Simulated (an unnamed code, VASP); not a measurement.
**One calculation of Ti2NbC3, two programs**

```xyz
6
Lattice="5.2453 0.0000 0.0000 -2.6227 4.5426 0.0000 0.0000 0.0000 2.9137" Properties=species:S:1:pos:R:3 pbc="T T T"
Ti    2.6227    1.5142    0.0000
Ti    0.0000    3.0284    0.0000
Nb    0.0000    0.0000    0.0000
C     2.6227    0.0000    1.4568
C     1.3113    2.2713    1.4568
C    -1.3113    2.2713    1.4568
```

Change from the starting cell: species swapped into the CeAl3Pd2 type (P6/mmm, No. 191).

Alike in both runs: task relaxation of cell and atoms; functional PBE; k mesh 12 × 12 × 12; occupations gaussian, width 0.1 eV; no spin polarisation.

|  | VASP | unnamed code |
| --- | --- | --- |
| version | VASP 6.6.1 | unnamed code |
| potentials or method | VASP PAW PBE potentials, release 64 (Ti_sv, Nb_sv, C) | scalar-relativistic, plane waves, PAW |
| plane-wave cutoff (eV) | 600 | 420 |
| valence electrons in the cell | 49 | 49 |

VASP gave:

- gap on the k mesh at the Fermi level, each at its own relaxed structure (eV): none
- relaxed volume (Å³/atom): 11.53
- relaxed length of the cell vector where the two differ most in proportion (Å): 5.221

Question: Which values does the unnamed code return?

Answer: gap on the k mesh at the Fermi level, each at its own relaxed structure (eV): none; relaxed volume (Å³/atom): 11.54; relaxed length of the cell vector where the two differ most in proportion (Å): 5.223.

A gap of «none» marks a metal or a gap that the smearing closes.

Run times:

- unnamed code: 66 s of wall time on 1 thread of an Arm Neoverse V1, started by `dft run input.yaml --threads 1 --pin off --max-ram 2560MiB --backend cpu --events-out ev --progress --plain --runs-dir out`.

Each time is that of a single run on a shared host, so it is rough. The unnamed code's time covers its whole relaxation, of 4 steps. The unnamed code was a development build.
